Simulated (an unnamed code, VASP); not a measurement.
## One calculation of InSe, two programs

Contents of INCAR:

```
ALGO = Normal
EDIFF = 1E-6
ENCUT = 520
GGA = PE
ISIF = 2
ISMEAR = 0
LASPH = T
LCHARG = F
LREAL = F
LWAVE = F
NBANDS = 27
NELM = 60
PREC = Accurate
SIGMA = 0.05
```

The input KPOINTS:

```
k-points
0
Gamma
  8 8 6
```

Contents of POSCAR:

```
InSe
1.0
    5.7418854575     -2.0623790766     -0.1306417848
    5.7418854575      2.0623790766     -0.1306417848
   -1.6623467844      0.0000000000      5.4603689881
In Se
2 2
Direct
    0.9069936990      0.8765356014      0.0731573398
    0.0930063010      0.1234643986      0.9268426602
    0.7022717497      0.6436016433      0.6919091170
    0.2977282503      0.3563983567      0.3080908830
```

Input for the unnamed code:

```yaml
crystal:
  lattice:
    - [5.7418854575, -2.0623790766, -0.1306417848]
    - [5.7418854575, 2.0623790766, -0.1306417848]
    - [-1.6623467844, 0.0, 5.4603689881]
  atoms:
    - { symbol: In, position: [0.906993699, 0.8765356014, 0.0731573398] }
    - { symbol: In, position: [0.093006301, 0.1234643986, 0.9268426602] }
    - { symbol: Se, position: [0.7022717497, 0.6436016433, 0.691909117] }
    - { symbol: Se, position: [0.2977282503, 0.3563983567, 0.308090883] }
basis:
  ecutwfc: 420
kpoints:
  mp_grid: { grid: [8, 8, 6] }
hamiltonian:
  xc: pbe
  pseudopotentials: { kind: paw, paw: { folder: soft_1 } }
scf:
  occupations: { method: gaussian, width: 0.05 }
output:
  forces: true
  stress: true
  eigenvalues: true
```

Change from the starting cell: mode 4 frozen in at +0.108 Å and mode 10 at -0.121 Å (largest displacements).

Alike in both runs: task single point; functional PBE; k mesh 8 × 8 × 6; occupations gaussian, width 0.05 eV; no spin polarisation.

```csv
,VASP,unnamed code
version,VASP 6.6.1,unnamed code
potentials or method,"VASP PAW PBE potentials, release 64 (In_d, Se)","scalar-relativistic, plane waves, PAW"
plane-wave cutoff (eV),520,420
valence electrons in the cell,38,58
```

|  | VASP | unnamed code | unnamed code less VASP |
| --- | --- | --- | --- |
| gap on the k mesh at the Fermi level (eV) | 0.92 | 0.92 | +0.007 |
| least direct gap on the mesh (eV) | 1.05 | 1.06 | +0.006 |
| pressure (GPa) | 0.3 | 0.3 | -0.02 |
| traceless stress, the component that is largest in VASP (GPa) | -3.03 | -3.02 | +0.011 |
| rms of the force components (eV/Å) | 0.522 | 0.519 | -0.0035 |

Atom by atom the forces differ by 0.008 eV/Å (rms over components). The functional is the same, so the differences come from potentials, cutoffs and numerics. VASP's potentials hold 38 valence electrons a cell and the unnamed code's 58, so a difference there can come from the potentials and not from the codes.

Run times:

|  | unnamed code | VASP |
| --- | --- | --- |
| wall time | 48 s | not given |
| run on | 2 threads | 1 core |
| processor | Arm Neoverse N1 | Intel Xeon 6975P-C (Granite Rapids) |
| launch command | `dft run input.yaml --threads 2 --pin off --max-ram 4096MiB --backend cpu --events-out ev --progress --plain --runs-dir out` | `mpirun -np 1 vasp_std > vasp.out` |

Each run was timed once on a host shared with other jobs, which can slow it. A run may also have computed things that aren't shown. The unnamed code was a development build.
